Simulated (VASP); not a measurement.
# CsPdSe (P1) in VASP: single point with PBE

Aim: the single point of CsPdSe with PBE.

All numbers are computed with VASP 6.6.1; they aren't measurements. Logs are shortened: lines on timing, memory, paths and dates and some standing lists are left out, and cuts for length are marked.

## (1) The cell of the first run

The typed cell holds 6 atoms: a = 5.327 Å, b = 5.331 Å, c = 6.778 Å, α = 88.98°, β = 92.23°, γ = 101.95°.

## (2) Single point, PBE

Input file INCAR:

```
SYSTEM = CsPdSe
PREC     = Accurate       ! precision mode
ENCUT    = 400            ! plane-wave cutoff, eV
EDIFF    = 1E-6           ! SCF threshold, eV
ISMEAR   = 0              ! smearing method
SIGMA    = 0.1            ! smearing width, eV
LREAL    = .FALSE.        ! projectors in reciprocal space
LASPH    = .TRUE.         ! aspherical terms in the spheres
NELM     = 120            ! most SCF steps
ALGO     = Normal         ! electronic algorithm
ISIF     = 2              ! what is computed and relaxed
LWAVE    = .FALSE.        ! write WAVECAR
LCHARG   = .FALSE.        ! write CHGCAR
GGA      = PE             ! functional
NBANDS   = 34             ! bands
GGA_COMPAT= .FALSE.
```

Input file KPOINTS:

```
Automatic mesh
0
G
  3 3 2
  0 0 0
```

Input file POSCAR:

```
CsPdSe
1.0
    3.3533180000      4.1374850000      0.1043370000
    3.3576150000     -4.1409820000     -0.0475950000
   -0.0564240000     -0.1229750000     -6.7765610000
Pd Cs Se
2 2 2
Direct
    0.0125367926      0.0319087543      0.9728336178
    0.9522990485      0.0293082489      0.5013709903
    0.3307806635      0.6663075828      0.7136517701
    0.6103373487      0.3561514323      0.2337056717
    0.7970677189      0.2070492736      0.7491719095
    0.1849276319      0.7761660587      0.2702388676
```

Potentials or basis: VASP PAW PBE potentials, release 64 (Pd, Cs_sv, Se).

The run is started by

```
cat potpaw_PBE.64/Pd/POTCAR potpaw_PBE.64/Cs_sv/POTCAR potpaw_PBE.64/Se/POTCAR > POTCAR
mpirun -np 1 vasp_std > vasp.out
```

OUTCAR:

```text
SYSTEM = CsPdSe
   PREC = Accurate
   ENCUT = 400
   EDIFF = 1E-6
   ISMEAR = 0
   LREAL = .FALSE.
   LASPH = .TRUE.
   NELM = 120
   ISIF = 2
   GGA = PE

 ion  position               nearest neighbor table
   1  0.013  0.032  0.973-   5 2.18   6 2.65   2 3.20
   2  0.952  0.029  0.501-   5 2.21   6 2.59   1 3.20   4 3.25
   3  0.331  0.666  0.714-
   4  0.610  0.356  0.234-   2 3.25
   5  0.797  0.207  0.749-   1 2.18   2 2.21
   6  0.185  0.776  0.270-   2 2.59   1 2.65

  LATTYP: Found a triclinic cell.
 ALAT       =     8.2798621768
 B/A-ratio  =     0.6438967721
 C/A-ratio  =     0.8186019820
 COS(alpha) =     0.0177752033
 COS(beta)  =     0.0364820412
 COS(gamma) =     0.7770788766

  Lattice vectors:

 A1 = (  -0.0042970000,   8.2784670000,   0.1519320000)
 A2 = (  -3.3576150000,   4.1409820000,   0.0475950000)
 A3 = (   0.0564240000,   0.1229750000,   6.7765610000)

Analysis of symmetry for initial positions (statically):
=====================================================================
 Subroutine PRICEL returns:
 Original cell was already a primitive cell.

 Routine SETGRP: Setting up the symmetry group for a
 triclinic supercell.

 Subroutine GETGRP returns: Found  1 space group operations
 (whereof  1 operations were pure point group operations)
 out of a pool of  2 trial point group operations.

The static configuration has the point symmetry C_1 .

Analysis of symmetry for dynamics (positions and initial velocities):
=====================================================================
 Subroutine PRICEL returns:
 Original cell was already a primitive cell.

 Routine SETGRP: Setting up the symmetry group for a
 triclinic supercell.

 Subroutine GETGRP returns: Found  1 space group operations
 (whereof  1 operations were pure point group operations)
 out of a pool of  2 trial point group operations.

The dynamic configuration has the point symmetry C_1 .

 Subroutine INISYM returns: Found  1 space group operations
 (whereof  1 operations are pure point group operations),
 and found     1 'primitive' translations

----------------------------------------------------------------------------------------

                                     Primitive cell

  volume of cell :     188.1641

  direct lattice vectors                    reciprocal lattice vectors
     3.353318000  4.137485000  0.104337000     0.149102649  0.120935766 -0.003436115
     3.357615000 -4.140982000 -0.047595000     0.148939623 -0.120735454  0.000950877
    -0.056424000 -0.122975000 -6.776561000     0.001249622  0.002710000 -0.147627059

  length of vectors
     5.326763552  5.331376529  6.777911589     0.192012672  0.191731493  0.147657219

  position of ions in fractional coordinates (direct lattice)
     0.012536793  0.031908754  0.972833618
     0.952299049  0.029308249  0.501370990
     0.330780664  0.666307583  0.713651770
     0.610337349  0.356151432  0.233705672
     0.797067719  0.207049274  0.749171909
     0.184927632  0.776166059  0.270238868

  ion indices of the primitive-cell ions
   primitive index   ion index
                 1           1
                 2           2
                 3           3
                 4           4
                 5           5
                 6           6

----------------------------------------------------------------------------------------

 KPOINTS: Automatic mesh

Automatic generation of k-mesh.
 Grid dimensions read from file:
 generate k-points for:    3    3    2

 Generating k-lattice:

  Cartesian coordinates                     Fractional coordinates (reciprocal lattice)
     0.049700883  0.040311922 -0.001145372     0.333333333 -0.000000000  0.000000000
     0.049646541 -0.040245151  0.000316959    -0.000000000  0.333333333  0.000000000
     0.000624811  0.001355000 -0.073813530     0.000000000 -0.000000000  0.500000000

  Length of vectors
     0.064004224  0.063910498  0.073828609

  Shift w.r.t. Gamma in fractional coordinates (k-lattice)
     0.000000000  0.000000000  0.000000000

 Subroutine IBZKPT returns following result:
 ===========================================

 Found     10 irreducible k-points:

 Following reciprocal coordinates:
            Coordinates               Weight
  0.000000  0.000000  0.000000      1.000000
  0.333333  0.000000  0.000000      2.000000
 -0.000000  0.333333 -0.000000      2.000000
  0.333333  0.333333  0.000000      2.000000
 -0.333333  0.333333 -0.000000      2.000000
  0.000000  0.000000  0.500000      1.000000
  0.333333  0.000000  0.500000      2.000000
  0.000000  0.333333  0.500000      2.000000
  0.333333  0.333333  0.500000      2.000000
 -0.333333  0.333333  0.500000      2.000000
   k-points           NKPTS =     10   k-points in BZ     NKDIM =     10   number of bands    NBANDS=     34
   number of dos      NEDOS =    301   number of ions     NIONS =      6
   total plane-waves  NPLWV =  62208
   dimension x,y,z NGX =    36 NGY =   36 NGZ =   48
   dimension x,y,z NGXF=    72 NGYF=   72 NGZF=   96
   ions per type =               2   2   2
   NGX,Y,Z   is equivalent  to a cutoff of  11.24, 11.23, 11.77 a.u.
   NGXF,Y,Z  is equivalent  to a cutoff of  22.47, 22.45, 23.55 a.u.
 SYSTEM =  CsPdSe
   PREC   = accura    normal or accurate (medium, high low for compatibility)
   ISTART =      0    job   : 0-new  1-cont  2-samecut
   ICHARG =      2    charge: 1-file 2-atom 10-const
   ISPIN  =      1    spin polarized calculation?
   LNONCOLLINEAR =      F non collinear calculations
   LSORBIT =      F    spin-orbit coupling
   LASPH  =      T    aspherical Exc in radial PAW
   ENCUT  =  400.0 eV  29.40 Ry    5.42 a.u.   8.69  8.69 11.05*2*pi/ulx,y,z
   NELM   =    120;   NELMIN=  2; NELMDL= -5     # of ELM steps
   EDIFF  = 0.1E-05   stopping-criterion for ELM
   LREAL  =      F    real-space projection
[... 7 lines left out ...]
   TEBEG  =    0.0;   TEEND  =   0.0 temperature during run
   PSTRESS=    0.0 pullay stress
   NELECT =      50.0000    total number of electrons
   NUPDOWN=      -1.0000    fix difference up-down
   EMIN   =  10.00;   EMAX   =-10.00  energy-range for DOS
   EFERMI =   0.00;   METHOD = LEGACY
   ISMEAR =     0;   SIGMA  =   0.10  broadening in eV -4-tet -1-fermi 0-gaus
   EFERMI_NEDOS =   21; number of points for ismear=-14 and -15
   IALGO  =     38    algorithm
   IMIX   =      4    mixing-type and parameters
     AMIX     =   0.40;   BMIX     =  1.00
     AMIX_MAG =   1.60;   BMIX_MAG =  1.00
  volume/ion in A,a.u.               =      31.36       211.63
  Fermi-wavevector in a.u.,A,eV,Ry     =   1.052493  1.988924 15.071741  1.107742
  Thomas-Fermi vector in A             =   2.187578
   LORBIT       =      0    0 simple, 1 ext, 2 COOP (PROOUT), +10 PAW based schemes
   GGA     = PE    functional components
   LHFCALC =     F    Hartree Fock is set to
   AEXX    =    0.0000 exact exchange contribution
   IVDW    =     0    specifies the selected vdW correction
   LEPSILON=     F    determine dielectric tensor
   LRPA    =     F    only Hartree local field effects (RPA)
 non-spin polarized calculation
 Gauss-broadening in eV      SIGMA  =   0.10
  energy-cutoff  :      400.00
  volume of cell :      188.16
 maximum number of plane-waves:      3428
   NGX = 17   NGY = 17   NGZ = 23

 number of electron      50.0000003 magnetization

 Free energy of the ion-electron system (eV)
  ---------------------------------------------------
  ext. energy  EPLUGINS =         0.00000000
  ---------------------------------------------------
  free energy    TOTEN  =       -21.01386187 eV

  energy without entropy =      -20.98966780  energy(sigma->0) =      -21.00176483

 E-fermi :   2.4823     XC(G=0):  -8.9159

 val. band max:        2.4235758298   @ k =  -0.3333   0.3333   0.5000
 cond. band min:       2.5057699367   @ k =   0.3333   0.3333   0.0000
 fundamental gap:      0.0821941068
 Fermi energy:         2.4823051261

 k-point     1 :       0.0000    0.0000    0.0000
  band No.  band energies     occupation
      1     -18.4548      2.00000
      2     -18.3625      2.00000
      3     -10.4815      2.00000
      4      -9.1799      2.00000
      5      -5.8553      2.00000
      6      -5.5480      2.00000
[... 26 lines left out ...]
     33       8.0308      0.00000
     34       8.1240      0.00000

 k-point     2 :       0.3333    0.0000    0.0000
  band No.  band energies     occupation
      1     -18.4406      2.00000
      2     -18.3664      2.00000
      3     -10.5384      2.00000
      4      -9.2408      2.00000
      5      -5.7684      2.00000
      6      -5.5132      2.00000
[... 26 lines left out ...]
     33       8.0979      0.00000
     34       8.7586      0.00000

 k-point     3 :      -0.0000    0.3333   -0.0000
  band No.  band energies     occupation
      1     -18.4396      2.00000
      2     -18.3678      2.00000
      3     -10.5350      2.00000
      4      -9.2434      2.00000
      5      -5.7571      2.00000
      6      -5.5107      2.00000
[... 26 lines left out ...]
     33       8.1926      0.00000
     34       8.7094      0.00000
[... 186 lines left out ...]
 k-point     9 :       0.3333    0.3333    0.5000
  band No.  band energies     occupation
      1     -18.4058      2.00000
      2     -18.3926      2.00000
      3     -10.5168      2.00000
      4      -9.3313      2.00000
      5      -5.7028      2.00000
      6      -5.6401      2.00000
[... 26 lines left out ...]
     33       8.7191      0.00000
     34       8.9514      0.00000

 k-point    10 :      -0.3333    0.3333    0.5000
  band No.  band energies     occupation
      1     -18.4073      2.00000
      2     -18.3935      2.00000
      3     -10.4691      2.00000
      4      -9.2794      2.00000
      5      -5.7035      2.00000
      6      -5.6024      2.00000
[... 26 lines left out ...]
     33       8.6921      0.00000
     34       8.7774      0.00000

------------------------ aborting loop because EDIFF is reached ----------------------------------------

  FORCE on cell =-STRESS in cart. coord.  units (eV):
  Direction    XX          YY          ZZ          XY          YZ          ZX
  --------------------------------------------------------------------------------------
  -------------------------------------------------------------------------------------
  Total        5.7198322      7.5569547      4.3492094      0.3975545     -1.2981193     -0.6644405
  in kB       48.7031588     64.3458671     37.0325963      3.3850923    -11.0532102     -5.6575701
  external PRESSURE =      50.0272074 kB  Pullay stress =       0.0000000 kB

 VOLUME and BASIS-vectors are now :
 -----------------------------------------------------------------------------
  energy-cutoff  :      400.00
  volume of cell :      188.16
      direct lattice vectors                 reciprocal lattice vectors
     3.353318000  4.137485000  0.104337000     0.149102649  0.120935766 -0.003436115
     3.357615000 -4.140982000 -0.047595000     0.148939623 -0.120735454  0.000950877
    -0.056424000 -0.122975000 -6.776561000     0.001249622  0.002710000 -0.147627059

 POSITION                                       TOTAL-FORCE (eV/Angst)
 -----------------------------------------------------------------------------------
      0.09429     -0.19990     -6.59268        -0.402750      2.604759     -2.528729
      3.26348      3.75710     -3.29961        -0.071909      2.351900      1.918576
      3.30615     -1.47833     -4.83331         0.089722      0.633705     -0.779427
      3.22929      1.02170     -1.53699         0.041391     -0.314458      0.157604
      3.32574      2.34834     -5.00350         0.034955     -3.661753      0.234387
      3.21094     -2.48219     -1.84894         0.308592     -1.614154      0.997590
 -----------------------------------------------------------------------------------
    total drift:                               -0.000161      0.000512      0.000134

  FREE ENERGIE OF THE ION-ELECTRON SYSTEM (eV)
  ---------------------------------------------------
  free  energy   TOTEN  =       -21.0138618677 eV

  energy  without entropy=      -20.9896678010  energy(sigma->0) =      -21.00176483
```

Wall time 50 s (1 thread of Intel Xeon 8481C, shared host); peak memory 0.24 GiB.

What came out:

```
Free energy            : -21.0139 eV
Pressure               : 5.0 GPa
Largest force          : 3.669 eV/Å
Band gap on the k mesh : zero (bands 25 and 26 overlap by 0.41 eV)
```

Forces on the atoms (eV/Å):
```
Pd  -0.403  2.605 -2.529
Pd  -0.072  2.352  1.919
Cs   0.090  0.634 -0.779
Cs   0.041 -0.314  0.158
Se   0.035 -3.662  0.234
Se   0.309 -1.614  0.998
```

Stress tensor (GPa, compression positive):
```
 4.87  0.34 -0.57
 0.34  6.43 -1.11
-0.57 -1.11  3.70
```

Caveat: the k points lie up to 0.46 Å⁻¹ apart; spin-orbit coupling is left out, which moves the levels of the heavy elements; forces of over 1 eV/Å act on the atoms, so gaps and moduli don't describe the material at rest.

The gap in the log of VASP goes by the Fermi energy; the results here count the filled bands.